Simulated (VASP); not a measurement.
Write the native input for VASP 6.6.1 that does the following.

| Quantity | Value |
| --- | --- |
| Task | single point |
| Functional | PBE |
| Potentials or basis | VASP PAW PBE potentials, release 64 (Mg, Se) |
| Cutoff | 600 eV |
| k mesh | 7 × 7 × 4 |
| Occupations | fermi-dirac, width 0.01 eV |
| Spin | no spin polarisation |
| Dipole correction | no |
| Further INCAR settings | ALGO = Normal; EDIFF = 1e-06; NBANDS = 16 |

The structure of MgSe lies in POSCAR:

```
MgSe
1.0
    4.2770192051      0.0000000000      0.0000000000
   -2.1385096026      3.7040072841      0.0000000000
    0.0000000000      0.0000000000      6.9064217726
Mg Se
2 2
Direct
    0.6666666667      0.3333333333      0.4983122400
    0.3333333333      0.6666666667      0.9983122400
    0.6666666667      0.3333333333      0.8766877600
    0.3333333333      0.6666666667      0.3766877600
```

These files were run (other wordings do the same):

INCAR

```
SYSTEM = MgSe
PREC = Accurate
ENCUT = 600
EDIFF = 1E-6
ISMEAR = -1
SIGMA = 0.01
LREAL = .FALSE.
LASPH = .TRUE.
NELM = 120
ALGO = Normal
ISIF = 2
LWAVE = .FALSE.
LCHARG = .FALSE.
GGA = PE
NBANDS = 16
GGA_COMPAT = .FALSE.
```

KPOINTS

```
Automatic mesh
0
G
  7 7 4
  0 0 0
```

Potentials or basis: VASP PAW PBE potentials, release 64 (Mg, Se).

Command:

```console
$ cat potpaw_PBE.64/Mg/POTCAR potpaw_PBE.64/Se/POTCAR > POTCAR
$ mpirun -np 1 vasp_std > vasp.out
```

It gave:

```yaml
Pressure: -0.7 GPa
Largest_force: 0.006 eV/Å
Band_gap_on_the_k_mesh: 2.49 eV
```

Run time: 22 s on 1 thread of Intel(R) Xeon(R) 6975P-C (Granite Rapids) (shared host), peak memory 0.26 GiB.
